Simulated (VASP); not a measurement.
# Ti14FeCu5 (P1) in VASP: single point with PBE

Aim: the single point of Ti14FeCu5 with PBE.

Everything below comes from runs of VASP 6.6.1. Logs are shortened: lines on timing, memory, paths and dates and some standing lists are left out, and cuts for length are marked.

## (1) The cell of the first run

The typed cell holds 20 atoms: a = 7.245 Å, b = 7.245 Å, c = 7.546 Å, α = 106.92°, β = 110.60°, γ = 109.90°.

## (2) Single point, PBE, collinear spin, ferromagnetic start

INCAR reads:

```
SYSTEM = Ti14FeCu5
  PREC = Accurate
  ENCUT = 520
  EDIFF = 1E-6
  ISMEAR = 0
  SIGMA = 0.1
  LREAL = Auto
  LASPH = .True.
  NELM = 150
  ALGO = Normal
  ISIF = 2
  LWAVE = .False.
  LCHARG = .False.
  ISPIN = 2
  MAGMOM = 0 0 0 0 0 0 0 0 0 0 0 0 0 0 4 0 0 0 0 0
  LORBIT = 11
  LMAXMIX = 4
  GGA = PE
  NBANDS = 136
  ISYM = 0
```

KPOINTS reads:

```
Automatic mesh
0
Gamma
  2 2 2
  0.5 0.5 0.5
```

POSCAR reads:

```
Ti14FeCu5
1.0
   -5.5753630693      4.1603357423      2.0238454767
    5.5886301827      4.1611045391     -1.9855817303
   -1.8541229295     -4.1927347288     -5.9937441763
Ti Fe Cu
14 1 5
Direct
    0.0325575603      0.3214600969      0.8697490664
    0.1088947264      0.7074902209      0.8239598025
    0.5196068687      0.8519375558      0.8622192669
    0.1587065737      0.0213305359      0.6863026723
    0.6689142983      0.5539051807      0.7110926574
    0.6918489297      0.8924777176      0.5861944663
    0.3236759843      0.0896858432      0.4137599373
    0.3291046375      0.4711703105      0.3082568385
   -0.0151029246      1.0042704383      0.0128893354
    0.7739524227      0.2697560886      0.4925404938
    0.8491257395      0.9483467971      0.2952118172
    0.4376303807      0.1675278830      0.1117522166
    0.4907093554      0.5010591978     -0.0126304400
    0.9748604175      0.6466036762      0.1375818778
    0.2493076680      0.7486658348      0.5005839403
    0.2023599626      0.3955362132      0.5858465384
    0.6180908600      0.2097677537      0.8165368949
    0.4032907670      0.8007794310      0.1952703559
    0.8007835374      0.6007908557      0.3983924106
    0.8827389788      0.2998265182      0.2013741073
```

Potentials or basis: VASP PAW PBE potentials, release 64 (Ti_sv, Fe, Cu).

Launch:

```sh
cat potpaw_PBE.64/Ti_sv/POTCAR potpaw_PBE.64/Fe/POTCAR potpaw_PBE.64/Cu/POTCAR > POTCAR
mpirun -np 1 vasp_std > vasp.out
```

OUTCAR:

```text
SYSTEM = Ti14FeCu5
   PREC = Accurate
   ENCUT = 520
   EDIFF = 1E-6
   ISMEAR = 0
   LREAL = Auto
   LASPH = .True.
   NELM = 150
   ISIF = 2
   ISPIN = 2
   LORBIT = 11
   GGA = PE
   ISYM = 0

 ion  position               nearest neighbor table
   1  0.033  0.321  0.870-  10 2.63  17 2.67   6 2.74   9 2.78  13 2.80   2 2.81   4 2.82   8 2.84
                            14 2.88
   2  0.109  0.707  0.824-  18 2.56   3 2.67   5 2.69   4 2.73   1 2.81   9 2.81  10 2.84  12 2.87
                            15 3.01
   3  0.520  0.852  0.862-  15 2.43  17 2.60   2 2.67   9 2.81   6 2.81  16 2.83   5 2.86  12 2.89
[... 21 lines left out ...]
  14  0.975  0.647  0.138-  15 2.45  20 2.60  19 2.72  18 2.73  11 2.76   7 2.81  17 2.85   1 2.88
                             5 2.90
  15  0.249  0.749  0.501-   3 2.43  14 2.45   8 2.48   4 2.49   7 2.67  16 2.76   6 2.77  19 2.77
                            20 2.89  18 2.95   2 3.01
  16  0.202  0.396  0.586-  10 2.67   8 2.69  13 2.69  20 2.70  15 2.76   7 2.80   3 2.83   5 2.85
                            11 2.85
  17  0.618  0.210  0.817-  20 2.58   3 2.60   1 2.67   7 2.68  13 2.75   5 2.78   4 2.78   6 2.78
                            14 2.85
  18  0.403  0.801  0.195-   2 2.56   7 2.63   6 2.66  13 2.69   8 2.71  14 2.73  11 2.76  12 2.86
                            15 2.95
  19  0.801  0.601  0.398-  20 2.63  10 2.66   6 2.70  14 2.72   4 2.74  15 2.77  11 2.79  13 2.81
                            12 2.81
  20  0.883  0.300  0.201-  17 2.58  14 2.60  10 2.62  19 2.63   9 2.68  16 2.70   8 2.74  12 2.79
                            11 2.79  15 2.89

IMPORTANT INFORMATION: All symmetrisations will be switched off!
NOSYMM: (Re-)initialisation of all symmetry stuff for point group C_1.

----------------------------------------------------------------------------------------

                                     Primitive cell

  volume of cell :     308.3346

  direct lattice vectors                    reciprocal lattice vectors
    -5.575363069  4.160335742  2.023845477    -0.107888046  0.120577894 -0.050972049
     5.588630183  4.161104539 -1.985581730     0.053352893  0.120550087 -0.100831357
    -1.854122929 -4.192734729 -5.993744176    -0.054103955  0.000778975 -0.150648847

  length of vectors
     7.244930459  7.245006081  7.545976782     0.169637876  0.165969326  0.160071609

  position of ions in fractional coordinates (direct lattice)
     0.032557560  0.321460097  0.869749066
     0.108894726  0.707490221  0.823959802
     0.519606869  0.851937556  0.862219267
     0.158706574  0.021330536  0.686302672
     0.668914298  0.553905181  0.711092657
     0.691848930  0.892477718  0.586194466
[... 12 lines left out ...]
     0.800783537  0.600790856  0.398392411
     0.882738979  0.299826518  0.201374107

  ion indices of the primitive-cell ions
   primitive index   ion index
                 1           1
                 2           2
                 3           3
                 4           4
                 5           5
                 6           6
[... 117 lines left out ...]

 val. band max:        8.1305987155   @ k =   0.2500  -0.2500   0.2500
 cond. band min:       8.1819922939   @ k =  -0.2500   0.2500   0.2500
 fundamental gap:      0.0513935784
 Fermi energy:         8.1669313075

 spin component 1

 k-point     1 :       0.2500    0.2500    0.2500
  band No.  band energies     occupation
      1     -48.5820      1.00000
      2     -48.5758      1.00000
      3     -48.5602      1.00000
      4     -48.5466      1.00000
      5     -48.5154      1.00000
      6     -48.4452      1.00000
[... 509 lines left out ...]
    126       8.9520      0.00000
    127       9.0418      0.00000
 Fermi energy:         8.1669313075

 spin component 2

 k-point     1 :       0.2500    0.2500    0.2500
  band No.  band energies     occupation
      1     -48.5827      1.00000
      2     -48.5763      1.00000
      3     -48.5606      1.00000
      4     -48.5479      1.00000
      5     -48.5153      1.00000
      6     -48.4449      1.00000
[... 509 lines left out ...]
    126       8.9514      0.00000
    127       9.0417      0.00000
 [bands above 127 left out]

------------------------ aborting loop because EDIFF is reached ----------------------------------------

  FORCE on cell =-STRESS in cart. coord.  units (eV):
  Direction    XX          YY          ZZ          XY          YZ          ZX
  --------------------------------------------------------------------------------------
  -------------------------------------------------------------------------------------
  Total       -0.0707213      0.0899679      0.0791380      0.0017868      0.0416108     -0.0147761
  in kB       -0.3674842      0.4674941      0.4112192      0.0092847      0.2162195     -0.0767798
  external PRESSURE =       0.1704097 kB  Pullay stress =       0.0000000 kB

 VOLUME and BASIS-vectors are now :
 -----------------------------------------------------------------------------
  energy-cutoff  :      520.00
  volume of cell :      308.33
      direct lattice vectors                 reciprocal lattice vectors
    -5.575363069  4.160335742  2.023845477    -0.107888046  0.120577894 -0.050972049
     5.588630183  4.161104539 -1.985581730     0.053352893  0.120550087 -0.100831357
    -1.854122929 -4.192734729 -5.993744176    -0.054103955  0.000778975 -0.150648847

 POSITION                                       TOTAL-FORCE (eV/Angst)
 -----------------------------------------------------------------------------------
      0.00238     -2.17355     -5.78545         0.004357      0.000192      0.012075
      1.81905     -0.05767     -6.12300         0.015507     -0.024783     -0.014917
      0.26551      2.09168     -5.80791        -0.004140     -0.007684      0.023129
     -2.03813     -2.12845     -3.83468        -0.007761      0.000845     -0.003994
     -1.95232      2.10634     -4.00815         0.008707      0.007378     -0.006804
      0.04354      4.13426     -3.88539         0.002458     -0.011646     -0.013923
[... 12 lines left out ...]
     -1.84573      4.16113     -1.96012         0.002037      0.000677     -0.005758
     -3.61934      4.07579     -0.01579        -0.004916      0.006379      0.009614
 -----------------------------------------------------------------------------------
    total drift:                                0.003411     -0.019108     -0.013073

  FREE ENERGIE OF THE ION-ELECTRON SYSTEM (eV)
  ---------------------------------------------------
  free  energy   TOTEN  =      -136.7071666556 eV

  energy  without entropy=     -136.6211330167  energy(sigma->0) =     -136.66414984

 total charge

# of ion       s       p       d       tot
------------------------------------------
    1        2.246   6.111   1.957  10.315
    2        2.250   6.128   1.937  10.315
    3        2.247   6.124   1.918  10.290
    4        2.243   6.125   1.924  10.292
    5        2.242   6.121   1.917  10.280
    6        2.245   6.132   1.907  10.283
[... 12 lines left out ...]
   19        0.509   0.424   9.071  10.004
   20        0.505   0.418   9.085  10.008
--------------------------------------------------
tot         34.493  88.234  78.599 201.325

 magnetization (x)

# of ion       s       p       d       tot
------------------------------------------
    1       -0.000  -0.000  -0.001  -0.001
    2        0.000   0.000   0.000   0.000
    3       -0.000  -0.000  -0.000  -0.000
    4        0.000  -0.000   0.000   0.000
    5        0.000   0.000   0.000   0.000
    6       -0.000   0.000  -0.000   0.000
[... 12 lines left out ...]
   19        0.000  -0.000  -0.000   0.000
   20        0.000   0.000   0.000   0.000
--------------------------------------------------
tot         -0.000  -0.000  -0.002  -0.002
```

It took 44 min on 1 thread of AMD EPYC (Zen 3), shared host; peak memory 0.65 GiB.

Results:

- Free energy: -136.7072 eV
- Pressure: 0.0 GPa
- Largest force: 0.033 eV/Å
- Net moment: 0.00 μB per cell
- Valence electrons inside the program's atomic spheres: Ti 10.31, 10.29, 10.28, 10.26, 10.25, 10.34, 10.23, 10.27 (each value once); Fe 7.28; Cu 9.98, 10.01, 10.04, 10.00 (each value once)

Forces on the atoms (eV/Å):
```
Ti   0.004  0.000  0.012
Ti   0.016 -0.025 -0.015
Ti  -0.004 -0.008  0.023
Ti  -0.008  0.001 -0.004
Ti   0.009  0.007 -0.007
Ti   0.002 -0.012 -0.014
Ti   0.008 -0.009  0.004
Ti  -0.001  0.003  0.000
Ti  -0.012  0.001  0.002
Ti   0.005 -0.021 -0.002
Ti  -0.012  0.004  0.015
Ti   0.008 -0.011 -0.006
Ti  -0.006  0.005 -0.002
Ti   0.002  0.020 -0.017
Fe  -0.006  0.015  0.003
Cu   0.002  0.006  0.002
Cu   0.002  0.008  0.004
Cu  -0.005  0.007 -0.002
Cu   0.002  0.001 -0.006
Cu  -0.005  0.006  0.010
```

Levels at points of the mesh, in eV from the Fermi level:
Spin up:
| k point | band 111 | band 112 | band 113 | band 114 | band 115 | band 116 | band 117 | band 118 | band 119 | band 120 |
| --- | --- | --- | --- | --- | --- | --- | --- | --- | --- | --- |
| (0.25, 0.25, 0.25) | -0.45 | -0.35 | -0.26 | -0.24 | -0.19 | -0.07 | 0.07 | 0.19 | 0.27 | 0.34 |
Spin down:
| k point | band 111 | band 112 | band 113 | band 114 | band 115 | band 116 | band 117 | band 118 | band 119 | band 120 |
| --- | --- | --- | --- | --- | --- | --- | --- | --- | --- | --- |
| (0.25, 0.25, 0.25) | -0.45 | -0.35 | -0.26 | -0.24 | -0.19 | -0.07 | 0.07 | 0.19 | 0.27 | 0.34 |

Caveat: the k points lie up to 0.52 Å⁻¹ apart; the moments typed at the start vanished in this run.
